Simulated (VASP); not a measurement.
A run of VASP 6.6.1 is set up as follows.

Contents of POSCAR:

```
KTaO3
1.0
    3.9882991392      0.0000000000      0.0000000000
    0.0000000000      3.9882991392      0.0000000000
    0.0000000000      0.0000000000      3.9882991392
K Ta O
1 1 3
Direct
    0.0000000000      0.0000000000      0.0000000000
    0.5000000000      0.5000000000      0.5000000000
    0.0000000000      0.5000000000      0.5000000000
    0.5000000000      0.5000000000      0.0000000000
    0.5000000000      0.0000000000      0.5000000000
```

File INCAR.step1:

```
SYSTEM = KTaO3
ALGO = Normal
EDIFF = 1E-5
ENCUT = 520
GGA = PE
ISIF = 2
ISMEAR = 0
LASPH = .TRUE.
LCHARG = .FALSE.
LREAL = .FALSE.
LWAVE = .TRUE.
NBANDS = 27
NELM = 100
PREC = Accurate
SIGMA = 0.05
```

The input INCAR.step2:

```
SYSTEM = KTaO3
AEXX = 0.5
ALGO = Normal
EDIFF = 1E-7
ENCUT = 520
GGA = PE
ISIF = 2
ISMEAR = 0
ISTART = 1
LASPH = .TRUE.
LCHARG = .FALSE.
LHFCALC = .TRUE.
LREAL = .FALSE.
LWAVE = .FALSE.
NBANDS = 27
NELM = 100
PREC = Accurate
PRECFOCK = Fast
SIGMA = 0.05
```

KPOINTS

```
k-points
0
G
  4 4 4
  0 0 0
```

Potentials or basis: VASP PAW PBE potentials, release 64 (K_sv, Ta_pv, O).

Launch:

```bash
$ cat potpaw_PBE.64/K_sv/POTCAR potpaw_PBE.64/Ta_pv/POTCAR potpaw_PBE.64/O/POTCAR > POTCAR
$ cp INCAR.step1 INCAR
$ mpirun -np 1 vasp_std > vasp.out
$ cp INCAR.step2 INCAR
$ mpirun -np 1 vasp_std > vasp.out
```

(1) Predict the band gap on the k mesh.

(2) Estimate the pressure.

## Answers

(1) 6.54 eV (least direct gap 7.20 eV).

(2) -6.0 GPa.

Caveat: the cell stands under tension; the PAW data sets were made with another functional, which shifts forces and pressure a little; spin-orbit coupling is left out, which moves the levels of the heavy elements.

Time and hardware: the VASP run behind this (5 atoms in its input) took 30 min of wall time on one MPI rank of Intel Xeon 8481C. The host was shared with other jobs.
